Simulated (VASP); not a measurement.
Crystal: Si2Ge.

```
Si Ge
1.0
     4.15538    0.00000    0.00000
     0.00000    4.15538    0.00000
     0.00000    0.00000    2.74007
Si Ge
2 1
Direct
  0.50000 0.00000 0.50000
  0.00000 0.50000 0.50000
  0.00000 0.00000 0.00000
```

The cell was generated, and may not be a known phase.

- Program: VASP 6.6.1
- Task: relaxation of cell and atoms
- Functional: PBE
- Potentials or basis: VASP PAW PBE potentials, release 64 (Si, Ge_d)
- Cutoff: 500 eV
- k mesh: 5 × 5 × 7
- Occupations: gaussian, width 0.2 eV
- Spin: no spin polarisation

At the start: pressure 21.1 GPa; volume 15.77 Å³/atom.

**Question.** Where does the relaxation end?

**Answer.** Over 16 steps the energy falls by 570.1 meV/atom and the volume is 17.98 Å³/atom (+14.0 %); space group P4/mmm (No. 123, to 0.1 Å) before and after.

The path:
| step | energy change (eV) | largest force (eV/Å) | pressure (GPa) | volume (Å³) |
| --- | --- | --- | --- | --- |
| 1 | 0.0000 | 0.0000 | 21.07 | 47.31 |
| 2 | -0.5875 | 0.0000 | -3.89 | 62.98 |
| 3 | -0.6374 | 0.0000 | 0.01 | 58.71 |
| 4 | -0.6374 | 0.0000 | -0.31 | 58.96 |
| 5 | -0.7036 | 0.0000 | -0.90 | 59.10 |
| 6 | -0.9025 | 0.0000 | -1.82 | 59.28 |
| 7 | -1.2833 | 0.0000 | -3.05 | 58.89 |
| 8 | -1.6386 | 0.0000 | -3.91 | 55.46 |
| 9 | -1.6652 | 0.0000 | -3.58 | 57.19 |
| 10 | -1.6772 | 0.0000 | -3.76 | 56.88 |
| 11 | -1.6948 | 0.0000 | -0.87 | 54.01 |
| 12 | -1.6948 | 0.0000 | -1.58 | 54.68 |
| 13 | -1.7077 | 0.0000 | -0.12 | 54.01 |
| 14 | -1.7096 | 0.0000 | 0.66 | 53.64 |
| 15 | -1.7096 | 0.0000 | 0.54 | 53.69 |
| 16 | -1.7103 | 0.0000 | 0.32 | 53.93 |

Final structure:
```xyz
3
Lattice="3.6827 0.0000 0.0000 0.0000 3.6827 0.0000 0.0000 0.0000 3.9766" Properties=species:S:1:pos:R:3 pbc="T T T"
Si    1.8414    3.6827    1.9883
Si    0.0000    1.8414    1.9883
Ge    3.6827    0.0000    0.0000
```

Caveat: a cell axis changed by over 15 % at a fixed basis, so the end point is rough.

The PBE cell relaxation behind this (3 atoms in its input) needed 2.8 min of wall time on one MPI rank of Intel Xeon 8481C. Command: `mpirun -np 1 vasp_std > vasp.out`. The host was shared with other jobs.
